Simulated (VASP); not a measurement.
# MgS (I4/mmm) in VASP: notebook

The runs below take MgS through single point, with PBE.

Program: VASP 6.6.1. These are calculated values, not measurements. Logs are shortened: lines on timing, memory, paths and dates and some standing lists are left out, and cuts for length are marked.

## (1) The cell of the first run

Symmetry: I4/mmm, No. 139, tetragonal system. The conventional cell has a = 3.895 Å, b = 3.895 Å, c = 5.017 Å, α = 90.00°, β = 90.00°, γ = 90.00°. Mg (site symmetry 4/mmm) has 6 S at 2.51 to 2.75 Å within 3.3 Å. Within 3.3 Å of S (site symmetry 4/mmm) lie 6 Mg at 2.51 to 2.75 Å.

## (2) Single point, PBE

File INCAR:

```
SYSTEM = MgS
PREC = Accurate ; ENCUT = 600
EDIFF = 1E-6 ; ISMEAR = 0
SIGMA = 0.02 ; LREAL = .FALSE.
LASPH = .TRUE. ; NELM = 120
ALGO = Normal ; ISIF = 2
LWAVE = .FALSE. ; LCHARG = .FALSE.
GGA = PE ; NBANDS = 16
GGA_COMPAT = .FALSE.
```

File KPOINTS:

```
Automatic mesh
0
G
  8 8 6
  0 0 0
```

File POSCAR:

```
MgS
1.0
    3.8949183690      0.0000000000      0.0000000000
    0.0000000000      3.8949183690      0.0000000000
    0.0000000000      0.0000000000      5.0167648526
Mg S
2 2
Direct
    0.0000000000      0.0000000000      0.0000000000
    0.5000000000      0.5000000000      0.5000000000
    0.5000000000      0.5000000000      0.0000000000
    0.0000000000      0.0000000000      0.5000000000
```

Potentials or basis: VASP PAW PBE potentials, release 64 (Mg, S).

On the command line:

```
> cat potpaw_PBE.64/Mg/POTCAR potpaw_PBE.64/S/POTCAR > POTCAR
> mpirun -np 1 vasp_std > vasp.out
```

OUTCAR:

```text
SYSTEM = MgS
   PREC = Accurate
   ENCUT = 600
   EDIFF = 1E-6
   ISMEAR = 0
   LREAL = .FALSE.
   LASPH = .TRUE.
   NELM = 120
   ISIF = 2
   GGA = PE

 ion  position               nearest neighbor table
   1  0.000  0.000  0.000-   4 2.51   4 2.51   3 2.75   3 2.75   3 2.75   3 2.75
   2  0.500  0.500  0.500-   3 2.51   3 2.51   4 2.75   4 2.75   4 2.75   4 2.75
   3  0.500  0.500  0.000-   2 2.51   2 2.51   1 2.75   1 2.75   1 2.75   1 2.75
   4  0.000  0.000  0.500-   1 2.51   1 2.51   2 2.75   2 2.75   2 2.75   2 2.75

  LATTYP: Found a simple tetragonal cell.
 ALAT       =     3.8949183690
 C/A-ratio  =     1.2880282402

  Lattice vectors:

 A1 = (   3.8949183690,   0.0000000000,   0.0000000000)
 A2 = (   0.0000000000,   3.8949183690,   0.0000000000)
 A3 = (   0.0000000000,   0.0000000000,   5.0167648526)

Analysis of symmetry for initial positions (statically):
=====================================================================
 Subroutine PRICEL returns following result:

  LATTYP: Found a body centered tetragonal cell.
 ALAT       =     3.8949183690
 C/A-ratio  =     1.2880282402

  Lattice vectors:

 A1 = (  -1.9474591845,  -1.9474591845,  -2.5083824263)
 A2 = (   1.9474591845,   1.9474591845,  -2.5083824263)
 A3 = (   1.9474591845,  -1.9474591845,   2.5083824263)

   2 primitive cells build up your supercell.

 Routine SETGRP: Setting up the symmetry group for a
 simple tetragonal supercell.

 Subroutine GETGRP returns: Found 16 space group operations
 (whereof 16 operations were pure point group operations)
 out of a pool of 16 trial point group operations.

The static configuration has the point symmetry D_4h.

Analysis of symmetry for dynamics (positions and initial velocities):
=====================================================================
 Subroutine PRICEL returns following result:

  LATTYP: Found a body centered tetragonal cell.
 ALAT       =     3.8949183690
 C/A-ratio  =     1.2880282402

  Lattice vectors:

 A1 = (  -1.9474591845,  -1.9474591845,  -2.5083824263)
 A2 = (   1.9474591845,   1.9474591845,  -2.5083824263)
 A3 = (   1.9474591845,  -1.9474591845,   2.5083824263)

   2 primitive cells build up your supercell.

[... 104 lines left out ...]
   LASPH  =      T    aspherical Exc in radial PAW
   ENCUT  =  600.0 eV  44.10 Ry    6.64 a.u.   7.78  7.78 10.02*2*pi/ulx,y,z
   NELM   =    120;   NELMIN=  2; NELMDL= -5     # of ELM steps
   EDIFF  = 0.1E-05   stopping-criterion for ELM
   LREAL  =      F    real-space projection
   EDIFFG = 0.1E-04   stopping-criterion for IOM
   NSW    =      0    number of steps for IOM
   IBRION =     -1    ionic relax: 0-MD 1-quasi-New 2-CG
   NFREE  =      0    steps in history (QN), initial steepest desc. (CG)
   ISIF   =      2    stress and relaxation
   ISYM   =      2    0-nonsym 1-usesym 2-fastsym
   POTIM  = 0.5000    time-step for ionic-motion
   TEBEG  =    0.0;   TEEND  =   0.0 temperature during run
   PSTRESS=    0.0 pullay stress
   NELECT =      16.0000    total number of electrons
   NUPDOWN=      -1.0000    fix difference up-down
   EMIN   =  10.00;   EMAX   =-10.00  energy-range for DOS
   EFERMI =   0.00;   METHOD = LEGACY
   ISMEAR =     0;   SIGMA  =   0.02  broadening in eV -4-tet -1-fermi 0-gaus
   EFERMI_NEDOS =   21; number of points for ismear=-14 and -15
   IALGO  =     38    algorithm
   IMIX   =      4    mixing-type and parameters
     AMIX     =   0.40;   BMIX     =  1.00
     AMIX_MAG =   1.60;   BMIX_MAG =  1.00
  volume/ion in A,a.u.               =      19.03       128.40
  Fermi-wavevector in a.u.,A,eV,Ry     =   0.973437  1.839530 12.892612  0.947580
  Thomas-Fermi vector in A             =   2.103817
   LORBIT       =      0    0 simple, 1 ext, 2 COOP (PROOUT), +10 PAW based schemes
   GGA     = PE    functional components
   LHFCALC =     F    Hartree Fock is set to
   AEXX    =    0.0000 exact exchange contribution
   IVDW    =     0    specifies the selected vdW correction
   LEPSILON=     F    determine dielectric tensor
   LRPA    =     F    only Hartree local field effects (RPA)
 non-spin polarized calculation
 Gauss-broadening in eV      SIGMA  =   0.02
  energy-cutoff  :      600.00
  volume of cell :       76.11
 maximum number of plane-waves:      2554
 NGX is ok and might be reduce to    32

 number of electron      16.0000000 magnetization

 Free energy of the ion-electron system (eV)
  ---------------------------------------------------
  ext. energy  EPLUGINS =         0.00000000
  ---------------------------------------------------
  free energy    TOTEN  =       -16.83593024 eV

  energy without entropy =      -16.83593024  energy(sigma->0) =      -16.83593024

 E-fermi :   3.2884     XC(G=0):  -9.3604

 val. band max:        3.1918347184   @ k =   0.0000   0.0000   0.0000
 cond. band min:       5.4990570386   @ k =   0.0000   0.0000   0.0000
 fundamental gap:      2.3072223202
 Fermi energy:         3.2884212865

 k-point     1 :       0.0000    0.0000    0.0000
  band No.  band energies     occupation
      1      -9.2144      2.00000
      2      -7.6099      2.00000
      3      -0.6907      2.00000
      4       1.2953      2.00000
      5       1.2953      2.00000
      6       2.7324      2.00000
[... 433 lines left out ...]
      3      -0.5317      2.00000
      4      -0.5317      2.00000
      5       1.3292      2.00000
      6       1.3292      2.00000
[... 8 lines left out ...]
     15      11.3843      0.00000
     16      11.3843      0.00000

 [... further k-points ...]

------------------------ aborting loop because EDIFF is reached ----------------------------------------

  FORCE on cell =-STRESS in cart. coord.  units (eV):
  Direction    XX          YY          ZZ          XY          YZ          ZX
  --------------------------------------------------------------------------------------
  -------------------------------------------------------------------------------------
  Total       -2.6542546     -2.6542546      0.8930904      0.0000000      0.0000000     -0.0000000
  in kB      -55.8769501    -55.8769501     18.8011995      0.0000000      0.0000000     -0.0000000
  external PRESSURE =     -30.9842335 kB  Pullay stress =       0.0000000 kB

 VOLUME and BASIS-vectors are now :
 -----------------------------------------------------------------------------
  energy-cutoff  :      600.00
  volume of cell :       76.11
      direct lattice vectors                 reciprocal lattice vectors
     3.894918369  0.000000000  0.000000000     0.256744790  0.000000000  0.000000000
     0.000000000  3.894918369  0.000000000     0.000000000  0.256744790  0.000000000
     0.000000000  0.000000000  5.016764853     0.000000000  0.000000000  0.199331647

 POSITION                                       TOTAL-FORCE (eV/Angst)
 -----------------------------------------------------------------------------------
      0.00000      0.00000      0.00000        -0.000000     -0.000000      0.000000
      1.94746      1.94746      2.50838        -0.000000     -0.000000      0.000000
      1.94746      1.94746      0.00000         0.000000      0.000000     -0.000000
      0.00000      0.00000      2.50838        -0.000000     -0.000000      0.000000
 -----------------------------------------------------------------------------------
    total drift:                                0.000000     -0.000000     -0.000000

  FREE ENERGIE OF THE ION-ELECTRON SYSTEM (eV)
  ---------------------------------------------------
  free  energy   TOTEN  =       -16.8359302448 eV

  energy  without entropy=      -16.8359302448  energy(sigma->0) =      -16.83593024
```

OSZICAR:

```text
N       E                     dE             d eps       ncg     rms          rms(c)
DAV:   1     0.644290061143E+02    0.64429E+02   -0.67685E+03  1928   0.922E+02
DAV:   2    -0.122471984664E+02   -0.76676E+02   -0.69691E+02  2816   0.146E+02
DAV:   3    -0.176862327817E+02   -0.54390E+01   -0.54166E+01  2608   0.413E+01
DAV:   4    -0.177415550921E+02   -0.55322E-01   -0.55315E-01  2304   0.513E+00
DAV:   5    -0.177424003907E+02   -0.84530E-03   -0.84529E-03  2552   0.642E-01    0.589E+00
DAV:   6    -0.169221574074E+02    0.82024E+00   -0.11302E+00  2064   0.506E+00    0.441E+00
DAV:   7    -0.168375507506E+02    0.84607E-01   -0.34139E-01  2360   0.282E+00    0.306E+00
DAV:   8    -0.168376885867E+02   -0.13784E-03   -0.36782E-02  2152   0.122E+00    0.182E+00
DAV:   9    -0.168358953652E+02    0.17932E-02   -0.37232E-03  2176   0.412E-01    0.374E-01
DAV:  10    -0.168359357177E+02   -0.40352E-04   -0.70500E-04  2472   0.128E-01    0.262E-02
DAV:  11    -0.168359309727E+02    0.47450E-05   -0.34976E-05  2224   0.318E-02    0.403E-02
DAV:  12    -0.168359298873E+02    0.10854E-05   -0.45943E-06  2320   0.117E-02    0.490E-03
DAV:  13    -0.168359302448E+02   -0.35752E-06   -0.14166E-07  1256   0.273E-03
   1 F= -.16835930E+02 E0= -.16835930E+02  d E =-.436876E-14
```

stdout:

```text
POSCAR found type information on POSCAR MgS
 POSCAR found :  2 types and       4 ions
 scaLAPACK will be used
 LDA part: xc-table for (Slater+PW92), standard interpolation
 POSCAR, INCAR and KPOINTS ok, starting setup
 FFT: planning ... GRIDC
 FFT: planning ... GRID_SOFT
 FFT: planning ... GRID
 WAVECAR not read
 entering main loop
```

Wall time 56 s (1 thread of Intel Xeon 8481C, shared host); peak memory 0.24 GiB.

What came out:

* Free energy: -16.8359 eV
* Pressure: -3.1 GPa
* Band gap on the k mesh: 2.31 eV

Caveat: the stress differs along the axes, from -6 to 2 GPa.

## (3) Single point, PBE

This run uses another cell than the first one, of 19.26 Å³/atom.

File INCAR:

```
SYSTEM = MgS
  ALGO = Normal
  EDIFF = 1E-6
  ENCUT = 600
  GGA = PE
  GGA_COMPAT = .False.
  ISIF = 2
  ISMEAR = 0
  LASPH = .True.
  LCHARG = .True.
  LELF = .True.
  LREAL = .False.
  LVHAR = .True.
  LWAVE = .False.
  NBANDS = 16
  NELM = 120
  PREC = Accurate
  SIGMA = 0.02
```

File KPOINTS:

```
k-points
0
Gamma
  8 8 6
  0 0 0
```

Changes to POSCAR since step 2:

```diff
@@ -4,3 +4,3 @@
     0.0000000000      3.8949183690      0.0000000000
-    0.0000000000      0.0000000000      5.0167648526
+    0.0000000000      0.0000000000      5.0794961319
 Mg S
```

Potentials or basis: VASP PAW PBE potentials, release 64 (Mg, S).

On the command line:

```
> cat potpaw_PBE.64/Mg/POTCAR potpaw_PBE.64/S/POTCAR > POTCAR
> mpirun -np 1 vasp_std > vasp.out
```

Run time: 32 s. Hardware: 1 thread of Intel Xeon 8481C, shared host; peak memory 0.24 GiB.

The run converged. Its results:

```yaml
Free_energy: -16.8406 eV
Pressure: -4.1 GPa
Band_gap_on_the_k_mesh: 2.31 eV
```

Stress tensor (GPa, compression positive):
```
-6.04  0.00  0.00
 0.00 -6.04  0.00
 0.00  0.00 -0.26
```

Levels at points of the mesh, in eV from the valence-band top:
| k point | band 5 | band 6 | band 7 | band 8 | band 9 | band 10 | band 11 | band 12 |
| --- | --- | --- | --- | --- | --- | --- | --- | --- |
| (0.00, 0.00, 0.00) | -1.82 | -0.39 | 0.00 | 0.00 | 2.31 | 2.93 | 4.35 | 7.65 |
| (0.50, 0.00, 0.00) | -2.28 | -2.28 | -0.77 | -0.77 | 5.18 | 5.18 | 6.80 | 6.80 |
| (0.50, 0.50, 0.00) | -1.83 | -1.83 | -1.17 | -1.17 | 2.62 | 2.62 | 4.65 | 4.65 |
| (0.00, 0.00, 0.50) | -1.05 | -1.05 | -1.05 | -1.05 | 4.76 | 4.76 | 5.69 | 5.69 |
| (0.50, 0.00, 0.50) | -0.71 | -0.71 | -0.55 | -0.55 | 4.24 | 4.24 | 6.29 | 6.29 |
| (0.50, 0.50, 0.50) | -2.85 | -2.85 | -2.61 | -2.61 | 5.26 | 5.26 | 7.93 | 7.93 |

Caveat: the stress differs along the axes, from -6 to -0 GPa. A k mesh can miss the band edges.

## (4) Single point, PBE

File INCAR:

```
SYSTEM = MgS
ALGO = Normal
EDIFF = 1E-6
ENCUT = 600
GGA = PE
GGA_COMPAT = .False.
ISIF = 2
ISMEAR = 0
LASPH = .True.
LCHARG = .False.
LREAL = .False.
LWAVE = .False.
NBANDS = 16
NELM = 120
PREC = Accurate
SIGMA = 0.1
```

File KPOINTS:

```
k-points
0
Gamma
  6 6 4
  0 0 0
```

Changes to POSCAR since step 3:

```diff
@@ -4,3 +4,3 @@
     0.0000000000      3.8949183690      0.0000000000
-    0.0000000000      0.0000000000      5.0794961319
+    0.0000000000      0.0000000000      5.0167648526
 Mg S
```

On the command line:

```
> cat potpaw_PBE.64/Mg/POTCAR potpaw_PBE.64/S/POTCAR > POTCAR
> mpirun -np 1 vasp_std > vasp.out
```

Wall time 49 s (1 thread of AMD EPYC (Zen 3), shared host); peak memory 0.18 GiB.

It converged, with:

```yaml
Free_energy: -16.8351 eV
Pressure: -3.1 GPa
Band_gap_on_the_k_mesh: 2.31 eV
```

Stress tensor (GPa, compression positive):
```
-5.58  0.00  0.00
 0.00 -5.58  0.00
 0.00  0.00  1.87
```

Levels at points of the mesh, in eV from the valence-band top:
| k point | band 4 | band 5 | band 6 | band 7 | band 8 | band 9 | band 10 | band 11 | band 12 | band 13 |
| --- | --- | --- | --- | --- | --- | --- | --- | --- | --- | --- |
| (0.00, 0.00, 0.00) | -1.90 | -1.90 | -0.46 | 0.00 | 0.00 | 2.31 | 3.01 | 4.27 | 7.60 | 7.60 |
| (0.50, 0.00, 0.00) | -3.22 | -2.35 | -2.35 | -0.83 | -0.83 | 5.15 | 5.15 | 6.88 | 6.88 | 7.57 |
| (0.50, 0.50, 0.00) | -3.97 | -1.91 | -1.91 | -1.14 | -1.14 | 2.67 | 2.67 | 4.63 | 4.63 | 10.77 |
| (0.00, 0.00, 0.50) | -2.77 | -1.10 | -1.10 | -1.10 | -1.10 | 4.84 | 4.84 | 5.66 | 5.66 | 8.09 |
| (0.50, 0.00, 0.50) | -4.59 | -0.76 | -0.76 | -0.58 | -0.58 | 4.22 | 4.22 | 6.23 | 6.23 | 7.33 |
| (0.50, 0.50, 0.50) | -2.90 | -2.90 | -2.90 | -2.71 | -2.71 | 5.37 | 5.37 | 7.98 | 7.98 | 7.98 |

Caveat: the stress differs along the axes, from -6 to 2 GPa. A k mesh can miss the band edges.

## (5) Summary

```csv
cell,k mesh,smearing,gap on the mesh (eV),pressure (GPa)
"a = 3.895, b = 3.895, c = 5.017 Å, 4 atoms",8 × 8 × 6,gaussian 0.02 eV,2.31,-3.1
"a = 3.895, b = 3.895, c = 5.079 Å, 4 atoms",8 × 8 × 6,gaussian 0.02 eV,2.31,-4.1
"a = 3.895, b = 3.895, c = 5.017 Å, 4 atoms",6 × 6 × 4,gaussian 0.1 eV,2.31,-3.1
```

Alike in all rows: task single point; level PBE; potentials or basis VASP PAW PBE potentials, release 64 (Mg, S); no spin polarisation; cutoff (eV) 600.

Caveats: the stress differs along the axes, from -6 to 2 GPa (at least some runs); the stress differs along the axes, from -6 to -0 GPa (at least some runs).

Absolute energies hang on the potentials; compare differences alone.
